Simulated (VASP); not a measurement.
# HfPb2 (I4/mmm) in VASP: relaxation of cell and atoms with PBE

Aim: the relaxation of cell and atoms of HfPb2 with PBE.

Everything below comes from runs of VASP 6.6.1. Logs are shortened: lines on timing, memory, paths and dates and some standing lists are left out, and cuts for length are marked.

### Step 1. The cell of the first run

It takes space group I4/mmm (No. 139, tetragonal). The conventional cell has a = 3.998 Å, b = 3.998 Å, c = 9.807 Å, α = 90.00°, β = 90.00°, γ = 90.00°. Hf (site symmetry 4/mmm) has 10 Pb at 3.26 to 3.29 Å and 4 Hf at 4.00 Å within 4.3 Å. Within 4.3 Å of Pb (site symmetry 4mm) lie 9 Pb at 3.24 to 4.00 Å and 5 Hf at 3.26 to 3.29 Å.

### Step 2. Relaxation of cell and atoms, PBE

INCAR

```
PREC = Accurate ; ENCUT = 600
EDIFF = 1E-6 ; ISMEAR = 0
SIGMA = 0.1 ; LREAL = F
LASPH = T ; NELM = 60
ALGO = Normal ; ISIF = 3
LWAVE = F ; LCHARG = F
GGA = PE ; IBRION = 2
NSW = 90 ; EDIFFG = -0.04
```

KPOINTS

```
Automatic mesh
0
Gamma
  6 6 6
```

POSCAR

```
HfPb2
1.0
   -1.9989675973      1.9989675973      4.9037173871
    1.9989675973     -1.9989675973      4.9037173871
    1.9989675973      1.9989675973     -4.9037173871
Hf Pb
1 2
Direct
    0.0000000000      0.0000000000      0.0000000000
    0.6650000000      0.6650000000      0.0000000000
    0.3350000000      0.3350000000      0.0000000000
```

Potentials or basis: VASP PAW PBE potentials, release 64 (Hf_pv, Pb_d).

Command:

```
cat potpaw_PBE.64/Hf_pv/POTCAR potpaw_PBE.64/Pb_d/POTCAR > POTCAR
mpirun -np 1 vasp_std > vasp.out
```

OUTCAR:

```text
PREC = Accurate
   ENCUT = 600
   EDIFF = 1E-6
   ISMEAR = 0
   LREAL = F
   LASPH = T
   NELM = 60
   ISIF = 3
   GGA = PE
   IBRION = 2
   NSW = 90
   EDIFFG = -0.04

 ion  position               nearest neighbor table
   1  0.000  0.000  0.000-   2 3.26   2 3.26   2 3.26   3 3.26   2 3.26   3 3.26   3 3.26   3 3.26
                             2 3.29   3 3.29
   2  0.665  0.665  0.000-   3 3.24   1 3.26   1 3.26   1 3.26   1 3.26   3 3.28   3 3.28   3 3.28
                             3 3.28   1 3.29
   3  0.335  0.335  0.000-   2 3.24   1 3.26   1 3.26   1 3.26   1 3.26   2 3.28   2 3.28   2 3.28
                             2 3.28   1 3.29

  LATTYP: Found a body centered tetragonal cell.
 ALAT       =     3.9979351946
 C/A-ratio  =     2.4531250000

  Lattice vectors:

 A1 = (  -1.9989675973,   1.9989675973,   4.9037173871)
 A2 = (   1.9989675973,  -1.9989675973,   4.9037173871)
 A3 = (   1.9989675973,   1.9989675973,  -4.9037173871)

Analysis of symmetry for initial positions (statically):
=====================================================================
 Subroutine PRICEL returns:
 Original cell was already a primitive cell.

 Routine SETGRP: Setting up the symmetry group for a
 body centered tetragonal supercell.

 Subroutine GETGRP returns: Found 16 space group operations
 (whereof 16 operations were pure point group operations)
 out of a pool of 16 trial point group operations.

The static configuration has the point symmetry D_4h.

Analysis of symmetry for dynamics (positions and initial velocities):
=====================================================================
 Subroutine PRICEL returns:
 Original cell was already a primitive cell.

 Routine SETGRP: Setting up the symmetry group for a
 body centered tetragonal supercell.

 Subroutine GETGRP returns: Found 16 space group operations
 (whereof 16 operations were pure point group operations)
 out of a pool of 16 trial point group operations.

The dynamic configuration has the point symmetry D_4h.

 Subroutine INISYM returns: Found 16 space group operations
 (whereof 16 operations are pure point group operations),
 and found     1 'primitive' translations

----------------------------------------------------------------------------------------

                                     Primitive cell

  volume of cell :      78.3785

  direct lattice vectors                    reciprocal lattice vectors
    -1.998967597  1.998967597  4.903717387     0.000000000  0.250129117  0.101963462
[... 112 lines left out ...]
   LORBIT       =      0    0 simple, 1 ext, 2 COOP (PROOUT), +10 PAW based schemes
   GGA     = PE    functional components
   LHFCALC =     F    Hartree Fock is set to
   AEXX    =    0.0000 exact exchange contribution
   IVDW    =     0    specifies the selected vdW correction
   LEPSILON=     F    determine dielectric tensor
   LRPA    =     F    only Hartree local field effects (RPA)
 conjugate gradient relaxation of ions
 non-spin polarized calculation
 Gauss-broadening in eV      SIGMA  =   0.10
  energy-cutoff  :      600.00
  volume of cell :       78.38
 maximum number of plane-waves:      2636
 NGX is ok and might be reduce to    48

--------------------------------------- Ionic step        1  -------------------------------------------

 number of electron      38.0000001 magnetization

 Free energy of the ion-electron system (eV)
  ---------------------------------------------------
  ext. energy  EPLUGINS =         0.00000000
  ---------------------------------------------------
  free energy    TOTEN  =       -16.32819655 eV

  energy without entropy =      -16.30679013  energy(sigma->0) =      -16.31749334

------------------------ aborting loop because EDIFF is reached ----------------------------------------

  FORCE on cell =-STRESS in cart. coord.  units (eV):
  Direction    XX          YY          ZZ          XY          YZ          ZX
  --------------------------------------------------------------------------------------
  -------------------------------------------------------------------------------------
  Total       -1.1276234     -1.1276234      0.3774990      0.0000000      0.0000000      0.0000000
  in kB      -23.0503604    -23.0503604      7.7166621      0.0000000      0.0000000      0.0000000
  external PRESSURE =     -12.7946862 kB  Pullay stress =       0.0000000 kB
[... 92 lines left out ...]
  FREE ENERGIE OF THE ION-ELECTRON SYSTEM (eV)
  ---------------------------------------------------
  free  energy   TOTEN  =       -16.3800699677 eV

  energy  without entropy=      -16.3626686641  energy(sigma->0) =      -16.37136932

[... ionic steps 4 to 7 ...]

--------------------------------------- Ionic step        8  -------------------------------------------

 number of electron      38.0000001 magnetization

------------------------ aborting loop because EDIFF is reached ----------------------------------------
[... 69 lines left out ...]
--------------------------------------- Ionic step       10  -------------------------------------------

 number of electron      38.0000001 magnetization

 Free energy of the ion-electron system (eV)
  ---------------------------------------------------
  ext. energy  EPLUGINS =         0.00000000
  ---------------------------------------------------
  free energy    TOTEN  =       -16.45099840 eV

  energy without entropy =      -16.43865509  energy(sigma->0) =      -16.44482675

 E-fermi :   7.2278     XC(G=0): -10.8838

 val. band max:        7.1880586161   @ k =  -0.3333   0.3333   0.3333
 cond. band min:       7.2543964032   @ k =  -0.1667   0.5000   0.1667
 fundamental gap:      0.0663377871
 Fermi energy:         7.2278366100

 k-point     1 :       0.0000    0.0000    0.0000
  band No.  band energies     occupation
      1     -24.2269      2.00000
      2     -24.0065      2.00000
      3     -24.0065      2.00000
      4      -9.4970      2.00000
      5      -9.4301      2.00000
      6      -9.4197      2.00000
[... 613 lines left out ...]
     22       9.6174      0.00000
     23      10.6742      0.00000

 [... further k-points ...]

------------------------ aborting loop because EDIFF is reached ----------------------------------------

  FORCE on cell =-STRESS in cart. coord.  units (eV):
  Direction    XX          YY          ZZ          XY          YZ          ZX
  --------------------------------------------------------------------------------------
  -------------------------------------------------------------------------------------
  Total       -0.0098368     -0.0098368      0.0029908      0.0000000     -0.0000000     -0.0000000
  in kB       -0.2039297     -0.2039297      0.0620041      0.0000000     -0.0000000     -0.0000000
  external PRESSURE =      -0.1152851 kB  Pullay stress =       0.0000000 kB
[... 18 lines left out ...]
  FREE ENERGIE OF THE ION-ELECTRON SYSTEM (eV)
  ---------------------------------------------------
  free  energy   TOTEN  =       -16.4509984024 eV

  energy  without entropy=      -16.4386550920  energy(sigma->0) =      -16.44482675

 reached required accuracy - stopping structural energy minimisation
```

OSZICAR:

```text
N       E                     dE             d eps       ncg     rms          rms(c)
DAV:   1     0.396839214263E+03    0.39684E+03   -0.21055E+04  1380   0.212E+03
DAV:   2     0.139859254787E+02   -0.38285E+03   -0.37807E+03  1394   0.512E+02
DAV:   3    -0.162502617030E+02   -0.30236E+02   -0.29911E+02  1781   0.163E+02
[... 87 lines left out ...]
DAV:   1    -0.164508288671E+02    0.37539E-04   -0.49355E-02  1646   0.122E+00    0.226E-02
DAV:   2    -0.164510073434E+02   -0.17848E-03   -0.18369E-03  2000   0.390E-01    0.229E-02
DAV:   3    -0.164510029746E+02    0.43688E-05   -0.14017E-05  2188   0.405E-02    0.166E-02
DAV:   4    -0.164509983883E+02    0.45863E-05   -0.15074E-05  1513   0.576E-02    0.515E-03
DAV:   5    -0.164509984024E+02   -0.14101E-07   -0.84756E-07   858   0.941E-03
  10 F= -.16450998E+02 E0= -.16444827E+02  d E =-.132020E-03
```

It took 5.1 min on 1 thread of Intel Xeon 6975P-C (Granite Rapids), shared host; peak memory 0.39 GiB.

Results:

* Free energy: -16.4510 eV
* Relaxed volume: 25.76 Å³/atom
* Relaxed cell: a = 5.977 Å, b = 5.977 Å, c = 5.977 Å, α = 142.87°, β = 142.87°, γ = 53.52°
* Space group after relaxing (to 0.1 Å): I4/mmm (No. 139)
* Energy gained by relaxing: 40.9 meV/atom
* Ionic steps: 10
* Pressure after relaxing: 0.0 GPa
* Largest force after relaxing: 0.028 eV/Å
* Band gap on the k mesh: zero (bands 19 and 20 overlap by 1.77 eV)

Forces in eV/Å, atoms in the order of the input:
```
Hf   0.000  0.000  0.000
Pb   0.000  0.000  0.028
Pb   0.000  0.000 -0.028
```

Step by step:
| step | energy change (eV) | largest force (eV/Å) | pressure (GPa) | volume (Å³) |
| --- | --- | --- | --- | --- |
| 1 | 0.0000 | 0.4543 | -1.28 | 78.38 |
| 2 | -0.0454 | 0.3034 | 0.75 | 76.02 |
| 3 | -0.0519 | 0.2115 | 1.85 | 74.92 |
| 4 | -0.0835 | 0.1267 | 1.07 | 75.66 |
| 5 | -0.1208 | 0.0011 | -0.09 | 77.22 |
| 6 | -0.1219 | 0.0535 | -0.29 | 77.71 |
| 7 | -0.1223 | 0.0332 | -0.28 | 77.54 |
| 8 | -0.1226 | 0.0470 | 0.12 | 77.16 |
| 9 | -0.1227 | 0.0415 | -0.01 | 77.30 |
| 10 | -0.1228 | 0.0282 | -0.01 | 77.28 |

Final structure:
```
Hf Pb
1.0
    -1.90273    1.90273    5.33662
     1.90273   -1.90273    5.33662
     1.90273    1.90273   -5.33662
Hf Pb
1 2
Direct
  0.00000 0.00000 0.00000
  0.65506 0.65506 0.00000
  0.34494 0.34494 0.00000
```

Caveat: spin-orbit coupling is left out, which moves the levels of the heavy elements.

The gap in the log of VASP goes by the Fermi energy; the results here count the filled bands.